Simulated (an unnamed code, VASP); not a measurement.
BaZrO3: VASP beside the unnamed code

```
Ba Zr O
1.0
     4.40123    0.00000    0.00000
     0.00000    4.40123    0.00000
     0.00000    0.00000    5.06741
Ba Zr O
1 1 3
Direct
  0.00000 0.00000 0.00000
  0.50000 0.50000 0.00000
  0.00000 0.00000 0.50000
  0.50000 0.50000 0.69657
  0.50000 0.50000 0.30343
```

Alike in both runs: task relaxation of cell and atoms; functional PBE; k mesh 4 × 4 × 4; occupations gaussian, width 0.1 eV; no spin polarisation.

```csv
,VASP,unnamed code
version,VASP 6.6.1,unnamed code
potentials or method,"VASP PAW PBE potentials, release 64 (Ba_sv, Zr_sv, O), cutoff 600 eV","scalar-relativistic, plane waves, PAW"
valence electrons in the cell,40,40
```

VASP gave:

* gap on the k mesh at the Fermi level, each at its own relaxed structure (eV): none
* relaxed volume (Å³/atom): 29.07
* relaxed cell length with the largest relative difference (Å): 5.356

**Question.** What did the unnamed code give for the same quantities?

**Answer.** gap on the k mesh at the Fermi level, each at its own relaxed structure (eV): none; relaxed volume (Å³/atom): 35.88; relaxed cell length with the largest relative difference (Å): 5.959.

A gap of «none» marks a metal or a gap that the smearing closes. One of these differences is far larger than is usual between the two programs; its cause wasn't traced.

Spin-orbit coupling is off throughout. Noted on VASP's run: the volume moved by over 15 %.

How long it took:

|  | VASP | unnamed code |
| --- | --- | --- |
| wall time | not given | 113 s |
| run on | 1 core | 1 thread |
| processor | Intel Xeon Platinum 8559C (Emerald Rapids) | Arm Neoverse V1 |
| launch command | `mpirun -np 1 vasp_std > vasp.out` | `dft run input.yaml --threads 1 --pin off --max-ram 2560MiB --backend cpu --events-out ev --progress --plain --runs-dir out` |

Each time is that of a single run on a host shared with other jobs, which can slow it. The unnamed code's time covers its whole relaxation, of 21 steps. The unnamed code was a development build.
